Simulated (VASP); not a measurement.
# AlSi8Ni6 (a cell with a defect) in VASP: single point with PBEsol

Aim: the single point of AlSi8Ni6 (a cell with a defect) with PBEsol.

Everything below comes from runs of VASP 6.6.1. Logs are shortened: lines on timing, memory, paths and dates and some standing lists are left out, and cuts for length are marked.

## Step 1: The cell of the first run

The cell holds a defect, 15 atoms: a = 6.549 Å, b = 7.599 Å, c = 6.160 Å, α = 55.66°, β = 73.38°, γ = 50.96°.

## Step 2: Single point, PBEsol

INCAR reads:

```
ALGO     = Normal         # electronic algorithm
EDIFF    = 1E-6           # SCF threshold, eV
ENCUT    = 520            # plane-wave cutoff, eV
GGA      = PS             # functional
GGA_COMPAT= False        
ISIF     = 2              # what is computed and relaxed
ISMEAR   = 1              # smearing method
LASPH    = True           # aspherical terms in the spheres
LCHARG   = True           # write CHGCAR
LELF     = True           # ELF
LREAL    = False          # projectors in reciprocal space
LVHAR    = True         
LWAVE    = False          # write WAVECAR
NBANDS   = 60             # bands
NELM     = 120            # most SCF steps
PREC     = Accurate       # precision mode
SIGMA    = 0.1            # smearing width, eV
```

KPOINTS reads:

```
k-points
0
Gamma
  4 4 4
```

POSCAR reads:

```
AlSi8Ni6
1.0
    0.0000000000      3.3970617500      5.5985038700
    5.1384089300      0.0000000000      5.5985038700
    5.1384089300      3.3970617500      0.0000000000
Si Al Ni
8 1 6
Direct
    0.2454123100      0.3278510600      0.4624432100
    0.7823552300      0.7909069500      0.9993934600
    0.2175549500      0.1898925100      0.0272532700
    0.7464780600      0.6616319400      0.4983293800
    0.1466011800      0.7627136700      0.5732241500
    0.6715843900      0.2377318800      0.0982031700
    0.3068922700      0.7148258900      0.9379148300
    0.8580031500      0.2719688600      0.3868060200
    0.5313762300      0.2916948100     -0.2865725800
    0.7034164100      0.9791928300      0.5413883600
    0.3067184100     -0.0066699900      0.4857113000
    0.7590954200      0.5409542000      0.9380882800
    0.0168307700      0.7786336600      0.2279748600
    0.4590311000      0.7218954400      0.2636945500
    0.9811149500      0.1998135200      0.7857760000
```

Potentials or basis: VASP PAW PBE potentials, release 64 (Si, Al, Ni).

Command:

```
cat potpaw_PBE.64/Si/POTCAR potpaw_PBE.64/Al/POTCAR potpaw_PBE.64/Ni/POTCAR > POTCAR
mpirun -np 1 vasp_std > vasp.out
```

OUTCAR:

```text
EDIFF = 1E-6
   ENCUT = 520
   GGA = PS
   ISIF = 2
   ISMEAR = 1
   LASPH = True
   LREAL = False
   NELM = 120
   PREC = Accurate

 ion  position               nearest neighbor table
   1  0.245  0.328  0.462-  11 2.23  13 2.29  10 2.37  15 2.42   9 2.55   4 2.63   3 3.00   6 3.01
                             8 3.01   7 3.05   2 3.15
   2  0.782  0.791  0.999-  12 2.23  13 2.29  10 2.37  14 2.42   9 2.55   4 2.63   3 3.00   5 3.01
                             8 3.02   7 3.05   1 3.15
   3  0.218  0.190  0.027-  11 2.37  12 2.37  15 2.38  14 2.38   9 2.57   8 2.75   2 3.00   1 3.00

   4  0.746  0.662  0.498-  13 2.31  12 2.33  11 2.33  15 2.36  14 2.36  10 2.41   2 2.63   1 2.63
                             8 3.01
   5  0.147  0.763  0.573-  10 2.26  11 2.32  14 2.36  13 2.42   7 2.50   9 2.51   8 2.62   2 3.01

   6  0.672  0.238  0.098-  10 2.26  12 2.32  15 2.36  13 2.42   7 2.50   9 2.51   8 2.62   1 3.01

   7  0.307  0.715  0.938-  13 2.22  11 2.36  12 2.36   5 2.50   6 2.50  15 2.52  14 2.52   1 3.05
                             2 3.05
   8  0.858  0.272  0.387-  11 2.28  12 2.28  15 2.46  14 2.46   9 2.47  10 2.60   5 2.62   6 2.62
                             3 2.75   4 3.01   1 3.01   2 3.02
   9  0.531  0.292  0.713-   8 2.47   5 2.51   6 2.51   2 2.55   1 2.55   3 2.57  10 2.61  14 2.68
                            15 2.68
  10  0.703  0.979  0.541-   5 2.26   6 2.26   1 2.37   2 2.37   4 2.41   8 2.60   9 2.61  11 2.64
                            12 2.64  13 2.72
  11  0.307  0.993  0.486-   1 2.23   8 2.28   5 2.32   4 2.33   7 2.36   3 2.37  14 2.63  10 2.64
                            15 2.69  12 3.07
  12  0.759  0.541  0.938-   2 2.23   8 2.28   6 2.32   4 2.33   7 2.36   3 2.37  15 2.63  10 2.64
                            14 2.69  11 3.07
  13  0.017  0.779  0.228-   7 2.22   1 2.29   2 2.29   4 2.31   6 2.42   5 2.42  15 2.70  14 2.70
                            10 2.72
  14  0.459  0.722  0.264-   5 2.36   4 2.36   3 2.38   2 2.42   8 2.46   7 2.52  11 2.63   9 2.68
                            12 2.69  13 2.70
  15  0.981  0.200  0.786-   6 2.36   4 2.36   3 2.38   1 2.42   8 2.46   7 2.52  12 2.63   9 2.68
                            11 2.69  13 2.70

  LATTYP: Found a face centered orthorhombic cell.
 ALAT       =     6.7941235000
 B/A-ratio  =     1.5126039231
 C/A-ratio  =     1.6480430095

  Lattice vectors:

 A1 = (   5.1384089300,   0.0000000000,  -5.5985038700)
 A2 = (   0.0000000000,   3.3970617500,  -5.5985038700)
 A3 = (   5.1384089300,   3.3970617500,   0.0000000000)

Analysis of symmetry for initial positions (statically):
=====================================================================
 Subroutine PRICEL returns:
 Original cell was already a primitive cell.

 Routine SETGRP: Setting up the symmetry group for a
 face centered orthorhombic supercell.

 Subroutine GETGRP returns: Found  2 space group operations
 (whereof  1 operations were pure point group operations)
 out of a pool of  8 trial point group operations.

The static configuration has the point symmetry C_1 .
 The point group associated with its full space group is C_1h.

Analysis of symmetry for dynamics (positions and initial velocities):
=====================================================================
 Subroutine PRICEL returns:
 Original cell was already a primitive cell.

 Routine SETGRP: Setting up the symmetry group for a
 face centered orthorhombic supercell.

 Subroutine GETGRP returns: Found  2 space group operations
 (whereof  1 operations were pure point group operations)
 out of a pool of  8 trial point group operations.

The dynamic configuration has the point symmetry C_1 .
 The point group associated with its full space group is C_1h.

 Subroutine INISYM returns: Found  2 space group operations
 (whereof  1 operations are pure point group operations),
 and found     1 'primitive' translations

----------------------------------------------------------------------------------------

                                     Primitive cell

  volume of cell :     195.4493

  direct lattice vectors                    reciprocal lattice vectors
     0.000000000  3.397061750  5.598503870    -0.097306385  0.147186020  0.089309575
     5.138408930  0.000000000  5.598503870     0.097306385 -0.147186020  0.089309575
     5.138408930  3.397061750  0.000000000     0.097306385  0.147186020 -0.089309575

  length of vectors
     6.548532211  7.599111258  6.159811269     0.197758584  0.197758584  0.197758584

  position of ions in fractional coordinates (direct lattice)
     0.245412310  0.327851060  0.462443210
     0.782355230  0.790906950  0.999393460
     0.217554950  0.189892510  0.027253270
     0.746478060  0.661631940  0.498329380
     0.146601180  0.762713670  0.573224150
     0.671584390  0.237731880  0.098203170
     0.306892270  0.714825890  0.937914830
     0.858003150  0.271968860  0.386806020
     0.531376230  0.291694810  0.713427420
     0.703416410  0.979192830  0.541388360
     0.306718410  0.993330010  0.485711300
     0.759095420  0.540954200  0.938088280
     0.016830770  0.778633660  0.227974860
     0.459031100  0.721895440  0.263694550
     0.981114950  0.199813520  0.785776000

  ion indices of the primitive-cell ions
   primitive index   ion index
                 1           1
                 2           2
                 3           3
                 4           4
                 5           5
                 6           6
                 7           7
                 8           8
                 9           9
                10          10
                11          11
                12          12
                13          13
                14          14
                15          15

----------------------------------------------------------------------------------------

 KPOINTS: k-points

Automatic generation of k-mesh.
 Grid dimensions read from file:
 generate k-points for:    4    4    4

 Generating k-lattice:

  Cartesian coordinates                     Fractional coordinates (reciprocal lattice)
    -0.024326596  0.036796505  0.022327394     0.250000000  0.000000000  0.000000000
     0.024326596 -0.036796505  0.022327394     0.000000000  0.250000000  0.000000000
     0.024326596  0.036796505 -0.022327394     0.000000000  0.000000000  0.250000000

  Length of vectors
     0.049439646  0.049439646  0.049439646

  Shift w.r.t. Gamma in fractional coordinates (k-lattice)
     0.000000000  0.000000000  0.000000000

 Subroutine IBZKPT returns following result:
 ===========================================

 Found     24 irreducible k-points:

 Following reciprocal coordinates:
            Coordinates               Weight
  0.000000  0.000000  0.000000      1.000000
  0.250000  0.000000  0.000000      4.000000
 -0.250000 -0.250000 -0.250000      4.000000
  0.500000  0.000000  0.000000      2.000000
  0.500000  0.500000  0.500000      2.000000
  0.250000  0.250000  0.000000      2.000000
[... 16 lines left out ...]
 -0.250000  0.250000  0.500000      2.000000
  0.000000  0.500000  0.500000      1.000000
   k-points           NKPTS =     24   k-points in BZ     NKDIM =     24   number of bands    NBANDS=     60
   number of dos      NEDOS =    301   number of ions     NIONS =     15
   total plane-waves  NPLWV = 144000
   dimension x,y,z NGX =    50 NGY =   60 NGZ =   48
   dimension x,y,z NGXF=   100 NGYF=  120 NGZF=   96
   ions per type =               8   1   6
   NGX,Y,Z   is equivalent  to a cutoff of  12.69, 13.13, 12.95 a.u.
   NGXF,Y,Z  is equivalent  to a cutoff of  25.39, 26.25, 25.91 a.u.
 SYSTEM =  unknown system
   PREC   = accura    normal or accurate (medium, high low for compatibility)
   ISTART =      0    job   : 0-new  1-cont  2-samecut
   ICHARG =      2    charge: 1-file 2-atom 10-const
   ISPIN  =      1    spin polarized calculation?
   LNONCOLLINEAR =      F non collinear calculations
   LSORBIT =      F    spin-orbit coupling
   LASPH  =      T    aspherical Exc in radial PAW
   ENCUT  =  520.0 eV  38.22 Ry    6.18 a.u.  12.18 14.13 11.45*2*pi/ulx,y,z
   NELM   =    120;   NELMIN=  2; NELMDL= -5     # of ELM steps
   EDIFF  = 0.1E-05   stopping-criterion for ELM
   LREAL  =      F    real-space projection
   EDIFFG = 0.1E-04   stopping-criterion for IOM
   NSW    =      0    number of steps for IOM
   IBRION =     -1    ionic relax: 0-MD 1-quasi-New 2-CG
   NFREE  =      0    steps in history (QN), initial steepest desc. (CG)
   ISIF   =      2    stress and relaxation
   ISYM   =      2    0-nonsym 1-usesym 2-fastsym
   POTIM  = 0.5000    time-step for ionic-motion
   TEBEG  =    0.0;   TEEND  =   0.0 temperature during run
   PSTRESS=    0.0 pullay stress
   NELECT =      95.0000    total number of electrons
   NUPDOWN=      -1.0000    fix difference up-down
   EMIN   =  10.00;   EMAX   =-10.00  energy-range for DOS
   EFERMI =   0.00;   METHOD = LEGACY
   ISMEAR =     1;   SIGMA  =   0.10  broadening in eV -4-tet -1-fermi 0-gaus
   EFERMI_NEDOS =   21; number of points for ismear=-14 and -15
   IALGO  =     38    algorithm
   IMIX   =      4    mixing-type and parameters
     AMIX     =   0.40;   BMIX     =  1.00
     AMIX_MAG =   1.60;   BMIX_MAG =  1.00
  volume/ion in A,a.u.               =      13.03        87.93
  Fermi-wavevector in a.u.,A,eV,Ry     =   1.287176  2.432410 22.542440  1.656823
  Thomas-Fermi vector in A             =   2.419206
   LORBIT       =      0    0 simple, 1 ext, 2 COOP (PROOUT), +10 PAW based schemes
   GGA     = PS    functional components
   LHFCALC =     F    Hartree Fock is set to
   AEXX    =    0.0000 exact exchange contribution
   IVDW    =     0    specifies the selected vdW correction
   LEPSILON=     F    determine dielectric tensor
   LRPA    =     F    only Hartree local field effects (RPA)
 non-spin polarized calculation
 Methfessel and Paxton  Order N= 1 SIGMA  =   0.10
  energy-cutoff  :      520.00
  volume of cell :      195.45
 maximum number of plane-waves:      5282
 NGX is ok and might be reduce to    50
   NGX = 25   NGY = 29   NGZ = 23

 number of electron      95.0000002 magnetization

 Free energy of the ion-electron system (eV)
  ---------------------------------------------------
  ext. energy  EPLUGINS =         0.00000000
  ---------------------------------------------------
  free energy    TOTEN  =       -92.02186858 eV

  energy without entropy =      -92.02001513  energy(sigma->0) =      -92.02125076

 E-fermi :   9.7259     XC(G=0): -11.8363

 val. band max:        9.7148896415   @ k =   0.5000  -0.2500   0.5000
 cond. band min:       9.7638604305   @ k =   0.5000   0.2500   0.2500
 fundamental gap:      0.0489707889
 Fermi energy:         9.7259163233

 k-point     1 :       0.0000    0.0000    0.0000
  band No.  band energies     occupation
      1      -3.2708      2.00000
      2       0.1151      2.00000
      3       0.7964      2.00000
      4       1.1364      2.00000
      5       1.3469      2.00000
      6       1.3825      2.00000
[... 1477 lines left out ...]
     58      13.4750      0.00000
     59      13.8183      0.00000
 [bands above 59 left out]

------------------------ aborting loop because EDIFF is reached ----------------------------------------

  FORCE on cell =-STRESS in cart. coord.  units (eV):
  Direction    XX          YY          ZZ          XY          YZ          ZX
  --------------------------------------------------------------------------------------
  -------------------------------------------------------------------------------------
  Total       -4.4249740     -2.8165554     -0.0912167      0.0000000      0.0000000      0.1798041
  in kB      -36.2733129    -23.0884514     -0.7477407      0.0000000      0.0000000      1.4739274
  external PRESSURE =     -20.0365017 kB  Pullay stress =       0.0000000 kB

 VOLUME and BASIS-vectors are now :
 -----------------------------------------------------------------------------
  energy-cutoff  :      520.00
  volume of cell :      195.45
      direct lattice vectors                 reciprocal lattice vectors
     0.000000000  3.397061750  5.598503870    -0.097306385  0.147186020  0.089309575
     5.138408930  0.000000000  5.598503870     0.097306385 -0.147186020  0.089309575
     5.138408930  3.397061750  0.000000000     0.097306385  0.147186020 -0.089309575

 POSITION                                       TOTAL-FORCE (eV/Angst)
 -----------------------------------------------------------------------------------
      4.06086      2.40463      3.20942        -0.052354      0.006550     -0.057036
      9.19930      6.05271      8.80791        -0.052354     -0.006550     -0.057036
      1.11578      0.83163      2.28110         0.021633     -0.000000     -0.144362
      5.96036      4.22869      7.88331         0.095610     -0.000000     -0.011234
      6.86459      2.44529      5.09080        -0.039947     -0.123949      0.048471
      1.72617      2.61502      5.09081        -0.039947      0.123949      0.048471
      8.49246      4.22869      5.72009         0.124339     -0.000000      0.110056
      3.38505      4.22869      6.32615        -0.002796     -0.000000      0.073267
      5.16473      4.22867      4.60797        -0.046964     -0.000000      0.056262
      7.81337      4.22868      9.42009        -0.045639     -0.000000     -0.024328
      7.59992      2.69193      7.27833        -0.001188      0.007807     -0.044086
      7.59993      5.76544      7.27833        -0.001188     -0.007807     -0.044086
      5.17237      0.83162      4.45341         0.013737     -0.000000     -0.004269
      5.06436      2.45514      6.61142         0.013528      0.004939      0.024955
      5.06436      6.00224      6.61143         0.013528     -0.004939      0.024955
 -----------------------------------------------------------------------------------
    total drift:                               -0.000592      0.000245     -0.000448

  FREE ENERGIE OF THE ION-ELECTRON SYSTEM (eV)
  ---------------------------------------------------
  free  energy   TOTEN  =       -92.0218685757 eV

  energy  without entropy=      -92.0200151319  energy(sigma->0) =      -92.02125076
```

It took 13 min on 1 thread of Oxide Virtual Turin-like, shared host; peak memory 0.49 GiB.

What came out:

| Item | Value |
| --- | --- |
| Free energy | -92.0219 eV |
| Pressure | -2.0 GPa |
| Largest force | 0.166 eV/Å |
| Band gap on the k mesh | zero (an odd number of electrons rules out a gap without spin polarisation) |

Forces in eV/Å, atoms in the order of the input:
```
Si  -0.052  0.007 -0.057
Si  -0.052 -0.007 -0.057
Si   0.022  0.000 -0.144
Si   0.096  0.000 -0.011
Si  -0.040 -0.124  0.048
Si  -0.040  0.124  0.048
Si   0.124  0.000  0.110
Si  -0.003  0.000  0.073
Al  -0.047  0.000  0.056
Ni  -0.046  0.000 -0.024
Ni  -0.001  0.008 -0.044
Ni  -0.001 -0.008 -0.044
Ni   0.014  0.000 -0.004
Ni   0.014  0.005  0.025
Ni   0.014 -0.005  0.025
```

Caveat: the PAW data sets were made with another functional, which shifts forces and pressure a little; an odd number of electrons without spin polarisation forces a metal; a magnetic or distorted state may lie lower.

The gap in the log of VASP goes by the Fermi energy; the results here count the filled bands.